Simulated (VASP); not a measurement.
# LiReSe2 (R-3m) in VASP: single point with r2SCAN+U

Aim: the single point of LiReSe2 with r2SCAN+U.

All numbers are computed with VASP 6.6.1; they aren't measurements. Logs are shortened: lines on timing, memory, paths and dates and some standing lists are left out, and cuts for length are marked.

## 1. The cell of the first run

It takes space group R-3m (No. 166, trigonal). The conventional cell has a = 3.758 Å, b = 3.758 Å, c = 20.466 Å, α = 90.00°, β = 90.00°, γ = 120.00°. Li (site symmetry -3m) has 6 Se at 2.98 Å and 6 Li at 3.76 Å and 6 Re at 4.04 Å within 4.1 Å. Within 3.4 Å of Re (site symmetry -3m) lie 6 Se at 2.56 Å. Within 3.5 Å of Se (site symmetry 3m) lie 3 Re at 2.56 Å and 3 Li at 2.98 Å and 3 Se at 3.49 Å.

## 2. Single point, r2SCAN+U, collinear spin

Input file POSCAR:

```
LiReSe2
1.0
    1.8791587600      1.0849328200      6.8220634000
   -1.8791587600      1.0849328200      6.8220634000
    0.0000000000     -2.1698656400      6.8220634000
Li Re Se
1 1 2
Direct
    0.5000000000      0.5000000000      0.5000000000
    0.0000000000      0.0000000000      0.0000000000
    0.2667000000      0.2667000000      0.2667000000
    0.7333000000      0.7333000000      0.7333000000
```

Input file INCAR.step1:

```
PREC = Accurate
ENCUT = 520
ISMEAR = 0
SIGMA = 0.05
LREAL = F
LASPH = T
NELM = 150
ISPIN = 2
MAGMOM = 0.01 0 -0.01 -0.01
LMAXMIX = 4
LDAU = T
LDAUTYPE = 2
LDAUL = -1 2 -1
LDAUU = 0 3 0
LDAUJ = 0 0 0
NBANDS = 23
GGA = PE
ALGO = Normal
EDIFF = 1E-4
LWAVE = T
LCHARG = F
```

Input file INCAR.step2:

```
PREC = Accurate
ENCUT = 520
EDIFF = 1E-6
ISMEAR = 0
SIGMA = 0.05
LREAL = F
LASPH = T
NELM = 150
ALGO = Normal
ISIF = 2
LWAVE = F
LCHARG = F
ISPIN = 2
MAGMOM = 0.01 0 -0.01 -0.01
LORBIT = 11
LMAXMIX = 4
LDAU = T
LDAUTYPE = 2
LDAUL = -1 2 -1
LDAUU = 0 3 0
LDAUJ = 0 0 0
LDAUPRINT = 1
METAGGA = R2SCAN
LMIXTAU = T
NBANDS = 23
ISTART = 1
```

Input file KPOINTS:

```
Automatic mesh
0
Gamma
  6 6 6
```

Potentials or basis: VASP PAW PBE potentials, release 64 (Li_sv, Re, Se).

The run is started by

```
$ cat potpaw_PBE.64/Li_sv/POTCAR potpaw_PBE.64/Re/POTCAR potpaw_PBE.64/Se/POTCAR > POTCAR
$ cp INCAR.step1 INCAR
$ mpirun -np 1 vasp_std > vasp.out
$ cp INCAR.step2 INCAR
$ mpirun -np 1 vasp_std > vasp.out
```

OUTCAR:

```text
PREC = Accurate
   ENCUT = 520
   EDIFF = 1E-6
   ISMEAR = 0
   LREAL = F
   LASPH = T
   NELM = 150
   ISIF = 2
   ISPIN = 2
   LORBIT = 11
   METAGGA = R2SCAN
   ISTART = 1

 ion  position               nearest neighbor table
   1  0.500  0.500  0.500-
   2  0.000  0.000  0.000-   4 2.56   4 2.56   3 2.56   3 2.56   4 2.56   3 2.56
   3  0.267  0.267  0.267-   2 2.56   2 2.56   2 2.56
   4  0.733  0.733  0.733-   2 2.56   2 2.56   2 2.56

  LATTYP: Found a trigonal (rhomboedric) cell.
 ALAT       =     7.1588313224
 COS(alpha) =     0.8621925538

  Lattice vectors:

 A1 = (   1.8791587600,   1.0849328200,   6.8220634000)
 A2 = (  -1.8791587600,   1.0849328200,   6.8220634000)
 A3 = (   0.0000000000,  -2.1698656400,   6.8220634000)

Analysis of symmetry for initial positions (statically):
=====================================================================
 Subroutine PRICEL returns:
 Original cell was already a primitive cell.

 Routine SETGRP: Setting up the symmetry group for a
 trigonal (rhombohedral) supercell.

 Subroutine GETGRP returns: Found 12 space group operations
 (whereof 12 operations were pure point group operations)
 out of a pool of 12 trial point group operations.

The static configuration has the point symmetry D_3d.

Analysis of symmetry for dynamics (positions and initial velocities):
=====================================================================
 Subroutine PRICEL returns:
 Original cell was already a primitive cell.

 Routine SETGRP: Setting up the symmetry group for a
 trigonal (rhombohedral) supercell.

 Subroutine GETGRP returns: Found 12 space group operations
 (whereof 12 operations were pure point group operations)
 out of a pool of 12 trial point group operations.

The dynamic configuration has the point symmetry D_3d.

Analysis of structural, dynamic, and magnetic symmetry:
=====================================================================
 Subroutine PRICEL returns:
 Original cell was already a primitive cell.

 Routine SETGRP: Setting up the symmetry group for a
 trigonal (rhombohedral) supercell.

 Subroutine GETGRP returns: Found 12 space group operations
 (whereof 12 operations were pure point group operations)
 out of a pool of 12 trial point group operations.

The overall configuration has the point symmetry D_3d.

 Subroutine INISYM returns: Found 12 space group operations
 (whereof 12 operations are pure point group operations),
 and found     1 'primitive' translations

----------------------------------------------------------------------------------------

                                     Primitive cell

  volume of cell :      83.4513

  direct lattice vectors                    reciprocal lattice vectors
     1.879158760  1.084932820  6.822063400     0.266076508  0.153619343  0.048861072
    -1.879158760  1.084932820  6.822063400    -0.266076508  0.153619343  0.048861072
     0.000000000 -2.169865640  6.822063400     0.000000000 -0.307238685  0.048861072

  length of vectors
     7.158831322  7.158831322  7.158831324     0.311099686  0.311099686  0.311099685

  position of ions in fractional coordinates (direct lattice)
     0.500000000  0.500000000  0.500000000
     0.000000000  0.000000000  0.000000000
     0.266700000  0.266700000  0.266700000
     0.733300000  0.733300000  0.733300000

  ion indices of the primitive-cell ions
   primitive index   ion index
                 1           1
                 2           2
                 3           3
                 4           4

----------------------------------------------------------------------------------------

 KPOINTS: Automatic mesh

Automatic generation of k-mesh.
 Grid dimensions read from file:
 generate k-points for:    6    6    6

 Generating k-lattice:

  Cartesian coordinates                     Fractional coordinates (reciprocal lattice)
     0.044346085  0.025603224  0.008143512     0.166666667  0.000000000 -0.000000000
[... 40 lines left out ...]
 [... further k-points ...]
   k-points           NKPTS =     32   k-points in BZ     NKDIM =     32   number of bands    NBANDS=     23
   number of dos      NEDOS =    301   number of ions     NIONS =      4
   total plane-waves  NPLWV = 157464
   dimension x,y,z NGX =    54 NGY =   54 NGZ =   54
   dimension x,y,z NGXF=   108 NGYF=  108 NGZF=  108
   ions per type =               1   1   2
   NGX,Y,Z   is equivalent  to a cutoff of  12.54, 12.54, 12.54 a.u.
   NGXF,Y,Z  is equivalent  to a cutoff of  25.08, 25.08, 25.08 a.u.
 SYSTEM =  unknown system
   PREC   = accura    normal or accurate (medium, high low for compatibility)
   ISTART =      1    job   : 0-new  1-cont  2-samecut
   ICHARG =      0    charge: 1-file 2-atom 10-const
   ISPIN  =      2    spin polarized calculation?
   LNONCOLLINEAR =      F non collinear calculations
   LSORBIT =      F    spin-orbit coupling
   LASPH  =      T    aspherical Exc in radial PAW
   ENCUT  =  520.0 eV  38.22 Ry    6.18 a.u.  13.31 13.31 13.31*2*pi/ulx,y,z
   NELM   =    150;   NELMIN=  2; NELMDL=  0     # of ELM steps
   EDIFF  = 0.1E-05   stopping-criterion for ELM
   LREAL  =      F    real-space projection
   EDIFFG = 0.1E-04   stopping-criterion for IOM
   NSW    =      0    number of steps for IOM
   IBRION =     -1    ionic relax: 0-MD 1-quasi-New 2-CG
   NFREE  =      0    steps in history (QN), initial steepest desc. (CG)
   ISIF   =      2    stress and relaxation
   ISYM   =      2    0-nonsym 1-usesym 2-fastsym
   POTIM  = 0.5000    time-step for ionic-motion
   TEBEG  =    0.0;   TEEND  =   0.0 temperature during run
   PSTRESS=    0.0 pullay stress
   NELECT =      22.0000    total number of electrons
   NUPDOWN=      -1.0000    fix difference up-down
   EMIN   =  10.00;   EMAX   =-10.00  energy-range for DOS
   EFERMI =   0.00;   METHOD = LEGACY
   ISMEAR =     0;   SIGMA  =   0.05  broadening in eV -4-tet -1-fermi 0-gaus
   EFERMI_NEDOS =   21; number of points for ismear=-14 and -15
   IALGO  =     38    algorithm
   IMIX   =      4    mixing-type and parameters
     AMIX     =   0.40;   BMIX     =  1.00
     AMIX_MAG =   1.60;   BMIX_MAG =  1.00
  volume/ion in A,a.u.               =      20.86       140.79
  Fermi-wavevector in a.u.,A,eV,Ry     =   1.049715  1.983673 14.992273  1.101901
  Thomas-Fermi vector in A             =   2.184689
   LORBIT       =     11    0 simple, 1 ext, 2 COOP (PROOUT), +10 PAW based schemes
 LDA+U is selected, type is set to LDAUTYPE =  2
   angular momentum for each species LDAUL =    -1    2   -1
   U (eV)           for each species LDAUU =   0.0  3.0  0.0
   J (eV)           for each species LDAUJ =   0.0  0.0  0.0
   METAGGA = R2SCAN    functional components
   LHFCALC =     F    Hartree Fock is set to
   AEXX    =    0.0000 exact exchange contribution
   IVDW    =     0    specifies the selected vdW correction
   LEPSILON=     F    determine dielectric tensor
   LRPA    =     F    only Hartree local field effects (RPA)
 spin polarized calculation
 Gauss-broadening in eV      SIGMA  =   0.05
  energy-cutoff  :      520.00
  volume of cell :       83.45
 maximum number of plane-waves:      2260
 NGX is ok and might be reduce to    54

 number of electron      22.0000004 magnetization       0.0000924

atom =   2  type =  2  l = 2

 onsite density matrix

spin component  1

  0.5145 -0.0000  0.0000 -0.1542  0.0000
 -0.0000  0.4007 -0.0000 -0.0000 -0.1542
  0.0000 -0.0000  0.7083  0.0000  0.0000
 -0.1542 -0.0000  0.0000  0.4007 -0.0000
  0.0000 -0.1542  0.0000 -0.0000  0.5145

spin component  2

  0.5138 -0.0000  0.0000 -0.1545  0.0000
 -0.0000  0.4016 -0.0000  0.0000 -0.1545
  0.0000 -0.0000  0.7084  0.0000  0.0000
 -0.1545  0.0000  0.0000  0.4016 -0.0000
  0.0000 -0.1545  0.0000 -0.0000  0.5138

 occupancies and eigenvectors

  o =  0.2932  v = -0.5718 -0.0000  0.0000 -0.8204 -0.0000  0.0000  0.0000  0.0000  0.0000  0.0000      0.0000  0.0000  0.0000  0.0000  0.0000  0.0000  0.0000  0.0000  0.0000  0.0000
  o =  0.2932  v = -0.0000  0.8204 -0.0000 -0.0000  0.5718  0.0000  0.0000  0.0000  0.0000  0.0000      0.0000  0.0000  0.0000  0.0000  0.0000  0.0000  0.0000  0.0000  0.0000  0.0000
  o =  0.2934  v =  0.0000  0.0000  0.0000  0.0000  0.0000 -0.5739 -0.0000  0.0000 -0.8189 -0.0000      0.0000  0.0000  0.0000  0.0000  0.0000  0.0000  0.0000  0.0000  0.0000  0.0000
  o =  0.2934  v =  0.0000  0.0000  0.0000  0.0000  0.0000 -0.0000  0.8189 -0.0000 -0.0000  0.5739      0.0000  0.0000  0.0000  0.0000  0.0000  0.0000  0.0000  0.0000  0.0000  0.0000
  o =  0.6220  v =  0.8204 -0.0000 -0.0000 -0.5718  0.0000  0.0000  0.0000  0.0000  0.0000  0.0000      0.0000  0.0000  0.0000  0.0000  0.0000  0.0000  0.0000  0.0000  0.0000  0.0000
  o =  0.6220  v = -0.0000 -0.5718 -0.0000  0.0000  0.8204  0.0000  0.0000  0.0000  0.0000  0.0000      0.0000  0.0000  0.0000  0.0000  0.0000  0.0000  0.0000  0.0000  0.0000  0.0000
  o =  0.6220  v =  0.0000  0.0000  0.0000  0.0000  0.0000  0.8189  0.0000 -0.0000 -0.5739 -0.0000      0.0000  0.0000  0.0000  0.0000  0.0000  0.0000  0.0000  0.0000  0.0000  0.0000
  o =  0.6220  v =  0.0000  0.0000  0.0000  0.0000  0.0000 -0.0000  0.5739  0.0000  0.0000 -0.8189      0.0000  0.0000  0.0000  0.0000  0.0000  0.0000  0.0000  0.0000  0.0000  0.0000
  o =  0.7083  v =  0.0000 -0.0000  1.0000 -0.0000  0.0000  0.0000  0.0000  0.0000  0.0000  0.0000      0.0000  0.0000  0.0000  0.0000  0.0000  0.0000  0.0000  0.0000  0.0000  0.0000
  o =  0.7084  v =  0.0000  0.0000  0.0000  0.0000  0.0000 -0.0000  0.0000 -1.0000 -0.0000 -0.0000      0.0000  0.0000  0.0000  0.0000  0.0000  0.0000  0.0000  0.0000  0.0000  0.0000

 number of electron      22.0000004 magnetization      -0.0002783

 Free energy of the ion-electron system (eV)
  ---------------------------------------------------
  ext. energy  EPLUGINS =         0.00000000
  ---------------------------------------------------
  free energy    TOTEN  =       -80.82411105 eV

  energy without entropy =      -80.81369145  energy(sigma->0) =      -80.81890125

 E-fermi :   3.8569     XC(G=0): -10.0504

 val. band max:        3.8557990820   @ k =  -0.3333   0.3333   0.3333
 cond. band min:       3.8627923453   @ k =   0.3333   0.1667   0.0000
 fundamental gap:      0.0069932633
 Fermi energy:         3.8569441125

 spin component 1

 k-point     1 :       0.0000    0.0000    0.0000
  band No.  band energies     occupation
      1     -45.3947      1.00000
      2     -11.3416      1.00000
      3      -9.8050      1.00000
      4      -2.4989      1.00000
      5      -0.5110      1.00000
      6      -0.5110      1.00000
[... 1241 lines left out ...]
     22      14.3632      0.00000
     23      15.6762      0.00000

 [... further k-points ...]

------------------------ aborting loop because EDIFF is reached ----------------------------------------

  FORCE on cell =-STRESS in cart. coord.  units (eV):
  Direction    XX          YY          ZZ          XY          YZ          ZX
  --------------------------------------------------------------------------------------
  -------------------------------------------------------------------------------------
  Total       -0.8553060     -0.8553061     -2.5408051      0.0000000     -0.0000000     -0.0000000
  in kB      -16.4209698    -16.4209699    -48.7807663      0.0000000     -0.0000000     -0.0000000
  external PRESSURE =     -27.2075687 kB  Pullay stress =       0.0000000 kB

 VOLUME and BASIS-vectors are now :
 -----------------------------------------------------------------------------
  energy-cutoff  :      520.00
  volume of cell :       83.45
      direct lattice vectors                 reciprocal lattice vectors
     1.879158760  1.084932820  6.822063400     0.266076508  0.153619343  0.048861072
    -1.879158760  1.084932820  6.822063400    -0.266076508  0.153619343  0.048861072
     0.000000000 -2.169865640  6.822063400     0.000000000 -0.307238685  0.048861072

 POSITION                                       TOTAL-FORCE (eV/Angst)
 -----------------------------------------------------------------------------------
      0.00000      0.00000     10.23310        -0.000000     -0.000000      0.000000
      0.00000      0.00000      0.00000         0.000000     -0.000000      0.000000
      0.00000      0.00000      5.45833         0.000000      0.000000     -0.374990
      0.00000      0.00000     15.00786         0.000000     -0.000000      0.374990
 -----------------------------------------------------------------------------------
    total drift:                                0.000000      0.000000      0.000000

  FREE ENERGIE OF THE ION-ELECTRON SYSTEM (eV)
  ---------------------------------------------------
  free  energy   TOTEN  =       -80.8241110544 eV

  energy  without entropy=      -80.8136914458  energy(sigma->0) =      -80.81890125

 total charge

# of ion       s       p       d       tot
------------------------------------------
    1        1.999   0.005   0.000   2.004
    2        0.482   0.428   5.015   5.925
    3        1.435   2.440   0.058   3.933
    4        1.435   2.440   0.058   3.933
--------------------------------------------------
tot          5.351   5.314   5.131  15.796

 magnetization (x)

# of ion       s       p       d       tot
------------------------------------------
    1       -0.000  -0.000   0.000  -0.000
    2        0.000  -0.000  -0.001  -0.001
    3        0.000   0.000  -0.000   0.000
    4        0.000   0.000  -0.000   0.000
--------------------------------------------------
tot          0.000  -0.000  -0.001  -0.001
```

Wall time 76 min (1 thread of AMD EPYC 9R45 (Zen 5), shared host); peak memory 0.71 GiB.

Results:

| Property | Result |
| --- | --- |
| Free energy | -80.8241 eV |
| Largest force | 0.375 eV/Å |
| Band gap on the k mesh | zero (filled and empty bands overlap) |
| Net moment | 0.00 μB per cell |
| Valence electrons inside the program's atomic spheres | Li 2.00; Re 5.92; Se 3.93 |

Forces on the atoms (eV/Å):
```
Li   0.000  0.000  0.000
Re   0.000  0.000  0.000
Se   0.000  0.000 -0.375
Se   0.000  0.000  0.375
```

Eigenvalues of the final occupation matrices:
```
    site  spin  trace               eigenvalues
site 2 d     1   2.54  0.29 0.29 0.62 0.62 0.71
site 2 d     2   2.54  0.29 0.29 0.62 0.62 0.71
```

Caveat: the cutoff is under 1.25 times the usual one of these potentials, so pressure, stress and relaxed cells hold a basis-set (Pulay) error; the PAW data sets were made with another functional, which shifts forces and pressure a little; spin-orbit coupling is left out, which moves the levels of the heavy elements.
